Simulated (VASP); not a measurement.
# Ba8Zr8HO23 (a cell with a defect) in VASP: a series of runs

Runs on Ba8Zr8HO23 (a cell with a defect). Level: PBEsol. Tasks: single point.

All numbers are computed with VASP 6.6.1; they aren't measurements. Logs are shortened: lines on timing, memory, paths and dates and some standing lists are left out, and cuts for length are marked.

## (1) The cell of the first run

The cell holds a defect, 40 atoms: a = 8.362 Å, b = 8.362 Å, c = 8.362 Å, α = 90.00°, β = 90.00°, γ = 90.00°.

## (2) Single point, PBEsol

The input, INCAR:

```
ALGO     = Normal         # electronic algorithm
EDIFF    = 1E-6           # SCF threshold, eV
ENCUT    = 520            # plane-wave cutoff, eV
GGA      = PS             # functional
GGA_COMPAT= F            
ISIF     = 2              # what is computed and relaxed
ISMEAR   = -1             # smearing method
ISYM     = -1           
LASPH    = T              # aspherical terms in the spheres
LCHARG   = T              # write CHGCAR
LELF     = T              # ELF
LREAL    = Auto         
LVHAR    = T            
LWAVE    = F              # write WAVECAR
NBANDS   = 184            # bands
NELECT   = 314.0        
NELM     = 120            # most SCF steps
PREC     = Accurate       # precision mode
SIGMA    = 0.05           # smearing width, eV
```

The input, KPOINTS:

```
explicit points
1
Reciprocal
  0.25000000   0.25000000   0.25000000 1
```

The input, POSCAR:

```
Ba8Zr8HO23
1.0
    8.3619610000      0.0000000000      0.0000000000
    0.0000000000      8.3619610000      0.0000000000
    0.0000000000      0.0000000000      8.3619610000
Ba Zr O H
8 8 23 1
Direct
    0.9946040000      0.9949210000      0.9994060000
    0.9969180000      0.9970580000      0.4993270000
    0.9948480000      0.5047870000      0.0000250000
    0.9968510000      0.5029790000      0.4995860000
    0.5059670000      0.9943760000      0.9999740000
    0.5019840000      0.9973860000      0.4996520000
    0.5065220000      0.5061260000      0.9997670000
    0.5023130000      0.5029570000      0.5004460000
    0.2511610000      0.2497260000      0.2408270000
    0.2514620000      0.2500080000      0.7587760000
    0.2500570000      0.7499860000      0.2512770000
    0.2499830000      0.7502670000      0.7483630000
    0.7496640000      0.2501140000      0.2512300000
    0.7499660000      0.2500530000      0.7482990000
    0.7499770000      0.7501400000      0.2502140000
    0.7500450000      0.7502030000      0.7493250000
    0.2670450000      0.2465990000      0.9998190000
    0.2367590000      0.7530510000      0.9997970000
    0.2638640000      0.7471360000      0.4998580000
    0.7363400000      0.2529350000      0.9998320000
    0.7647920000      0.2472240000      0.4997680000
    0.7632970000      0.7472040000      0.9998050000
    0.7377680000      0.7530380000      0.4997680000
    0.0031290000      0.2503340000      0.2443540000
    0.0030660000      0.2501710000      0.7550920000
    0.0000740000      0.7499710000      0.2613750000
    0.0001130000      0.7504220000      0.7382490000
    0.4974680000      0.2504290000      0.2728560000
    0.4974250000      0.2502250000      0.7261460000
    0.4998850000      0.7502010000      0.2342870000
    0.5000490000      0.7502410000      0.7651480000
    0.2497990000      0.0029480000      0.2629720000
    0.2497570000      0.0028940000      0.7372350000
    0.2501120000      0.4973280000      0.2563500000
    0.2498170000      0.4972620000      0.7432340000
    0.7500130000      0.0001400000      0.2444800000
    0.7498930000      0.0002920000      0.7553200000
    0.7496440000      0.5000450000      0.2506300000
    0.7501300000      0.5001220000      0.7489910000
    0.2363410000      0.2531270000      0.4998280000
```

Potentials or basis: VASP PAW PBE potentials, release 64 (Ba_sv, Zr_sv, O, H).

Started as:

```sh
$ cat potpaw_PBE.64/Ba_sv/POTCAR potpaw_PBE.64/Zr_sv/POTCAR potpaw_PBE.64/O/POTCAR potpaw_PBE.64/H/POTCAR > POTCAR
$ mpirun -np 1 vasp_std > vasp.out
```

OUTCAR:

```text
EDIFF = 1E-6
   ENCUT = 520
   GGA = PS
   ISIF = 2
   ISMEAR = -1
   ISYM = -1
   LASPH = T
   LREAL = Auto
   NELECT = 314.0
   NELM = 120
   PREC = Accurate

 ion  position               nearest neighbor table
   1  0.995  0.995  0.999-  22 2.83  18 2.86  37 2.89  36 2.90  25 2.96  24 2.96  27 2.99  26 3.00
                            20 3.05  33 3.06  32 3.07  17 3.10  16 3.57  15 3.57  14 3.63  12 3.63
   2  0.997  0.997  0.499-  21 2.85  26 2.87  27 2.87  32 2.89  33 2.90  36 2.97  37 2.97  23 2.98
                            24 3.01  25 3.01  19 3.06  15 3.59  16 3.59  11 3.61  13 3.61  12 3.62
   3  0.995  0.505  0.000-  22 2.80  18 2.90  39 2.93  38 2.93  24 2.95  25 2.96  26 3.00  27 3.00
                            20 3.02  34 3.03  35 3.03  17 3.14  15 3.57  16 3.58  13 3.63  14 3.63
   4  0.997  0.503  0.500-  26 2.87  27 2.87  21 2.89  39 2.93  38 2.93  34 2.94  35 2.94  24 3.00
                            25 3.01  23 3.01  19 3.03  15 3.59  16 3.59  13 3.61  14 3.61  11 3.61
   5  0.506  0.994  1.000-  30 2.83  31 2.83  36 2.89  37 2.89  20 2.90  17 2.91  22 2.98  18 3.02
                            33 3.07  32 3.07  28 3.13  29 3.13  15 3.57  16 3.57  13 3.62   9 3.63
   6  0.502  0.997  0.500-  29 2.84  23 2.84  28 2.84  19 2.89  32 2.89  33 2.90  36 2.98  37 2.98
                            21 3.03  30 3.03  31 3.03  15 3.60  16 3.60  11 3.61  12 3.61  13 3.62
   7  0.507  0.506  1.000-  30 2.83  31 2.83  20 2.86  38 2.92  39 2.92  22 2.95  17 2.95  34 3.03
                            35 3.04  18 3.06  28 3.13  29 3.13  15 3.56  16 3.56  13 3.62  14 3.63
   8  0.502  0.503  0.500-  29 2.83  28 2.84  19 2.85  23 2.87  35 2.93  39 2.93  34 2.94  38 2.94
                            31 3.03  30 3.04  21 3.06  16 3.59  15 3.60  12 3.61  14 3.61  11 3.61
   9  0.251  0.250  0.241-  17 2.02  32 2.07  24 2.07  34 2.07  28 2.08  40 2.17   5 3.63   3 3.63
                             1 3.64   7 3.64   6 3.68   8 3.69   2 3.70   4 3.70
  10  0.251  0.250  0.759-  17 2.02  35 2.07  33 2.07  29 2.07  25 2.08  40 2.17   5 3.63   7 3.63
                             1 3.63   3 3.63   8 3.68   6 3.68   4 3.70   2 3.70
  11  0.250  0.750  0.251-  19 2.08  26 2.09  30 2.09  18 2.11  34 2.11  32 2.12   6 3.61   2 3.61
                             8 3.61   4 3.61   5 3.63   3 3.63   7 3.63   1 3.63
  12  0.250  0.750  0.748-  19 2.08  27 2.09  31 2.10  18 2.11  33 2.11  35 2.12   8 3.61   6 3.61
                             2 3.62   4 3.62   1 3.63   5 3.63   7 3.63   3 3.63
  13  0.750  0.250  0.251-  21 2.08  38 2.09  36 2.09  20 2.11  28 2.12  24 2.12   4 3.61   2 3.61
                             6 3.62   8 3.62   7 3.62   5 3.62   3 3.63   1 3.63
  14  0.750  0.250  0.748-  21 2.08  37 2.09  39 2.09  20 2.11  25 2.12  29 2.12   8 3.61   4 3.61
                             2 3.62   6 3.62   1 3.63   7 3.63   3 3.63   5 3.63
  15  0.750  0.750  0.250-  23 2.09  36 2.09  38 2.09  26 2.09  30 2.10  22 2.10   7 3.56   5 3.57
                             1 3.57   3 3.57   2 3.59   4 3.59   6 3.60   8 3.60
  16  0.750  0.750  0.749-  23 2.09  39 2.09  37 2.09  27 2.09  31 2.09  22 2.10   7 3.56   5 3.57
                             1 3.57   3 3.58   2 3.59   4 3.59   8 3.59   6 3.60
  17  0.267  0.247  1.000-   9 2.02  10 2.02   5 2.91   7 2.95   1 3.10   3 3.14
  18  0.237  0.753  1.000-  12 2.11  11 2.11   1 2.86   3 2.90   5 3.02   7 3.06
  19  0.264  0.747  0.500-  12 2.08  11 2.08   8 2.85   6 2.89   4 3.03   2 3.06
  20  0.736  0.253  1.000-  13 2.11  14 2.11   7 2.86   5 2.90   3 3.02   1 3.05
  21  0.765  0.247  0.500-  14 2.08  13 2.08   2 2.85   4 2.89   6 3.03   8 3.06
  22  0.763  0.747  1.000-  15 2.10  16 2.10   3 2.80   1 2.83   7 2.95   5 2.98
[... 15 lines left out ...]
  38  0.750  0.500  0.251-  13 2.09  15 2.09   7 2.92   3 2.93   4 2.93   8 2.94
  39  0.750  0.500  0.749-  14 2.09  16 2.09   7 2.92   3 2.93   4 2.93   8 2.93
  40  0.236  0.253  0.500-  10 2.17   9 2.17

IMPORTANT INFORMATION: All symmetrisations will be switched off!
NOSYMM: (Re-)initialisation of all symmetry stuff for point group C_1.

----------------------------------------------------------------------------------------

                                     Primitive cell

  volume of cell :     584.6883

  direct lattice vectors                    reciprocal lattice vectors
     8.361961000  0.000000000  0.000000000     0.119589173  0.000000000  0.000000000
     0.000000000  8.361961000  0.000000000     0.000000000  0.119589173  0.000000000
     0.000000000  0.000000000  8.361961000     0.000000000  0.000000000  0.119589173

  length of vectors
     8.361961000  8.361961000  8.361961000     0.119589173  0.119589173  0.119589173

  position of ions in fractional coordinates (direct lattice)
     0.994604000  0.994921000  0.999406000
     0.996918000  0.997058000  0.499327000
     0.994848000  0.504787000  0.000025000
     0.996851000  0.502979000  0.499586000
     0.505967000  0.994376000  0.999974000
     0.501984000  0.997386000  0.499652000
[... 32 lines left out ...]
     0.750130000  0.500122000  0.748991000
     0.236341000  0.253127000  0.499828000

  ion indices of the primitive-cell ions
   primitive index   ion index
                 1           1
                 2           2
                 3           3
                 4           4
                 5           5
                 6           6
[... 32 lines left out ...]
                39          39
                40          40

----------------------------------------------------------------------------------------

 KPOINTS: explicit points

Read explicit list of k-points.

 Found      1 k-points:

 Following reciprocal coordinates:
            Coordinates               Weight
  0.250000  0.250000  0.250000      1.000000
   k-points           NKPTS =      1   k-points in BZ     NKDIM =      1   number of bands    NBANDS=    184
   number of dos      NEDOS =    301   number of ions     NIONS =     40
   total plane-waves  NPLWV = 262144
   dimension x,y,z NGX =    64 NGY =   64 NGZ =   64
   dimension x,y,z NGXF=   128 NGYF=  128 NGZF=  128
   ions per type =               8   8  23   1
   NGX,Y,Z   is equivalent  to a cutoff of  12.72, 12.72, 12.72 a.u.
   NGXF,Y,Z  is equivalent  to a cutoff of  25.45, 25.45, 25.45 a.u.
 SYSTEM =  unknown system
   PREC   = accura    normal or accurate (medium, high low for compatibility)
   ISTART =      0    job   : 0-new  1-cont  2-samecut
   ICHARG =      2    charge: 1-file 2-atom 10-const
   ISPIN  =      1    spin polarized calculation?
   LNONCOLLINEAR =      F non collinear calculations
   LSORBIT =      F    spin-orbit coupling
   LASPH  =      T    aspherical Exc in radial PAW
   ENCUT  =  520.0 eV  38.22 Ry    6.18 a.u.  15.55 15.55 15.55*2*pi/ulx,y,z
   NELM   =    120;   NELMIN=  2; NELMDL= -5     # of ELM steps
   EDIFF  = 0.1E-05   stopping-criterion for ELM
   LREAL  =      T    real-space projection
   EDIFFG = 0.1E-04   stopping-criterion for IOM
   NSW    =      0    number of steps for IOM
   IBRION =     -1    ionic relax: 0-MD 1-quasi-New 2-CG
   NFREE  =      0    steps in history (QN), initial steepest desc. (CG)
   ISIF   =      2    stress and relaxation
   ISYM   =     -1    0-nonsym 1-usesym 2-fastsym
   POTIM  = 0.5000    time-step for ionic-motion
   TEBEG  =    0.0;   TEEND  =   0.0 temperature during run
   PSTRESS=    0.0 pullay stress
   NELECT =     314.0000    total number of electrons
   NUPDOWN=      -1.0000    fix difference up-down
   EMIN   =  10.00;   EMAX   =-10.00  energy-range for DOS
   EFERMI =   0.00;   METHOD = LEGACY
   ISMEAR =    -1;   SIGMA  =   0.05  broadening in eV -4-tet -1-fermi 0-gaus
   EFERMI_NEDOS =   21; number of points for ismear=-14 and -15
   IALGO  =     38    algorithm
   IMIX   =      4    mixing-type and parameters
     AMIX     =   0.40;   BMIX     =  1.00
     AMIX_MAG =   1.60;   BMIX_MAG =  1.00
  volume/ion in A,a.u.               =      14.62        98.64
  Fermi-wavevector in a.u.,A,eV,Ry     =   1.330689  2.514638 24.092289  1.770733
  Thomas-Fermi vector in A             =   2.459757
   LORBIT       =      0    0 simple, 1 ext, 2 COOP (PROOUT), +10 PAW based schemes
   GGA     = PS    functional components
   LHFCALC =     F    Hartree Fock is set to
   AEXX    =    0.0000 exact exchange contribution
   IVDW    =     0    specifies the selected vdW correction
   LEPSILON=     F    determine dielectric tensor
   LRPA    =     F    only Hartree local field effects (RPA)
 non-spin polarized calculation
  energy-cutoff  :      520.00
  volume of cell :      584.69
 maximum number of plane-waves:     15747
 NGX is ok and might be reduce to    64
   NGX = 31   NGY = 31   NGZ = 31

 number of electron     314.0000027 magnetization

 Free energy of the ion-electron system (eV)
  ---------------------------------------------------
  ext. energy  EPLUGINS =         0.00000000
  ---------------------------------------------------
  free energy    TOTEN  =      -348.71864381 eV

  energy without entropy =     -348.71864381  energy(sigma->0) =     -348.71864381

 E-fermi :   4.8165     XC(G=0): -10.9809

 val. band max:        3.4134643464   @ k =   0.2500   0.2500   0.2500
 cond. band min:       7.3020474858   @ k =   0.2500   0.2500   0.2500
 fundamental gap:      3.8885831394
 Fermi energy:         4.8165112151

 k-point     1 :       0.2500    0.2500    0.2500
  band No.  band energies     occupation
      1     -43.4272      2.00000
      2     -43.4239      2.00000
      3     -43.2531      2.00000
      4     -43.2517      2.00000
      5     -43.2506      2.00000
      6     -43.2492      2.00000
[... 161 lines left out ...]
    168       8.8762      0.00000
    169       8.9106      0.00000
 [bands above 169 left out]

------------------------ aborting loop because EDIFF is reached ----------------------------------------

  FORCE on cell =-STRESS in cart. coord.  units (eV):
  Direction    XX          YY          ZZ          XY          YZ          ZX
  --------------------------------------------------------------------------------------
  -------------------------------------------------------------------------------------
  Total       -6.4550335     -5.0646378     -4.9660798     -1.4494962     -1.7582843     -1.7671743
  in kB      -17.6882418    -13.8782454    -13.6081743     -3.9719452     -4.8180941     -4.8424547
  external PRESSURE =     -15.0582205 kB  Pullay stress =       0.0000000 kB

 VOLUME and BASIS-vectors are now :
 -----------------------------------------------------------------------------
  energy-cutoff  :      520.00
  volume of cell :      584.69
      direct lattice vectors                 reciprocal lattice vectors
     8.361961000  0.000000000  0.000000000     0.119589173  0.000000000  0.000000000
     0.000000000  8.361961000  0.000000000     0.000000000  0.119589173  0.000000000
     0.000000000  0.000000000  8.361961000     0.000000000  0.000000000  0.119589173

 POSITION                                       TOTAL-FORCE (eV/Angst)
 -----------------------------------------------------------------------------------
      8.31684      8.31949      8.35699         0.035291      0.033458     -0.000081
      8.33619      8.33736      4.17535         0.015913      0.016842      0.005025
      8.31888      4.22101      0.00021         0.031920     -0.033764      0.001273
      8.33563      4.20589      4.17752         0.021296     -0.021071      0.002577
      4.23088      8.31493      8.36174        -0.028926      0.025884      0.000608
      4.19757      8.34010      4.17807        -0.000982     -0.001128      0.000436
[... 32 lines left out ...]
      6.27256      4.18200      6.26303        -0.001194     -0.003327     -0.006262
      1.97627      2.11664      4.17954         0.002892     -0.000917     -0.000034
 -----------------------------------------------------------------------------------
    total drift:                               -0.000969     -0.000099     -0.007781

  FREE ENERGIE OF THE ION-ELECTRON SYSTEM (eV)
  ---------------------------------------------------
  free  energy   TOTEN  =      -348.7186438144 eV

  energy  without entropy=     -348.7186438144  energy(sigma->0) =     -348.71864381
```

Wall time 7.6 min (1 thread of Intel Xeon Platinum 8259CL at 2.50GHz (Skylake/Cascade Lake), shared host); peak memory 0.6 GiB.

What came out:

```
Free energy   : -348.7186 eV
Largest force : 0.049 eV/Å
```

Forces in eV/Å, atoms in the order of the input:
```
Ba   0.035  0.033  0.000
Ba   0.016  0.017  0.005
Ba   0.032 -0.034  0.001
Ba   0.021 -0.021  0.003
Ba  -0.029  0.026  0.001
Ba  -0.001 -0.001  0.000
Ba  -0.035 -0.034 -0.002
Ba  -0.006 -0.003  0.000
Zr  -0.001  0.001  0.032
Zr  -0.004  0.000 -0.030
Zr   0.002  0.003 -0.001
Zr   0.002  0.001  0.001
Zr  -0.004 -0.001 -0.002
Zr  -0.005  0.000  0.002
Zr  -0.002  0.001 -0.003
Zr  -0.001  0.001  0.001
O   -0.011  0.001  0.001
O    0.023 -0.001  0.001
O   -0.023 -0.001  0.000
O    0.021  0.001  0.001
O   -0.023 -0.003  0.000
O   -0.028  0.002  0.000
O    0.020 -0.003  0.000
O   -0.005  0.000  0.005
O   -0.004  0.001 -0.009
O    0.000  0.003 -0.019
O    0.002  0.001  0.020
O    0.005  0.002 -0.032
O    0.007 -0.002  0.032
O   -0.002  0.000  0.028
O   -0.002  0.002 -0.028
O   -0.001  0.000 -0.021
O   -0.002  0.002  0.017
O    0.001  0.003 -0.010
O    0.000  0.003  0.010
O    0.000  0.005  0.013
O    0.000  0.004 -0.014
O   -0.001 -0.002  0.002
O   -0.001 -0.003 -0.006
H    0.003 -0.001  0.000
```

Caveat: the cell carries a net charge on a neutralising background, which shifts energy and pressure; the cell is charged against a uniform background, so pressure and absolute levels hang on convention; the PAW data sets were made with another functional, which shifts forces and pressure a little; spin-orbit coupling is left out, which moves the levels of the heavy elements.

[end of part 1 of 2]
